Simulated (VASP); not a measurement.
Input of a VASP 6.6.1 run:

Contents of INCAR:

```
ALGO = Normal ; EDIFF = 1E-6
ENCUT = 500 ; GGA = PE
GGA_COMPAT = False ; ISIF = 2
ISMEAR = 0 ; LASPH = True
LCHARG = False ; LREAL = False
LWAVE = False ; NBANDS = 50
NELM = 120 ; PREC = Accurate
SIGMA = 0.01
```

KPOINTS

```
k-points
0
Gamma
  4 8 6
```

File POSCAR:

```
SnS
1.0
   11.4474432809      0.0000000000      0.0000000000
    0.0000000000      4.0222570959      0.0000000000
    0.0000000000      0.0000000000      4.4565668466
Sn S
4 4
Direct
    0.6215252388      0.2500000000      0.3694951673
    0.3784747612      0.7500000000      0.6305048327
    0.8784747612      0.7500000000      0.8694951673
    0.1215252388      0.2500000000      0.1305048327
    0.3498526910      0.2500000000      0.0226094849
    0.6501473090      0.7500000000      0.9773905151
    0.1501473090      0.7500000000      0.5226094849
    0.8498526910      0.2500000000      0.4773905151
```

Potentials or basis: VASP PAW PBE potentials, release 64 (Sn_d, S).

Command:

```sh
$ cat potpaw_PBE.64/Sn_d/POTCAR potpaw_PBE.64/S/POTCAR > POTCAR
$ mpirun -np 1 vasp_std > vasp.out
```

Question: Estimate the largest force.

Answer: 0.009 eV/Å.

Question: Predict the band gap on the k mesh.

Answer: 1.05 eV (least direct gap 1.33 eV).

Forces on the atoms (eV/Å):
```
Sn  -0.001  0.000  0.009
Sn   0.001  0.000 -0.009
Sn   0.001  0.000  0.009
Sn  -0.001  0.000 -0.009
S   -0.001  0.000  0.008
S    0.001  0.000 -0.008
S    0.001  0.000  0.008
S   -0.001  0.000 -0.008
```

Caveat: spin-orbit coupling is left out, which moves the levels of the heavy elements. A k mesh can miss the band edges.

Timing: the PBE single point behind this (8 atoms in its input) needed 15 min (wall time) on one MPI rank of Intel Xeon 8259CL. The host was shared, so the time is rough.
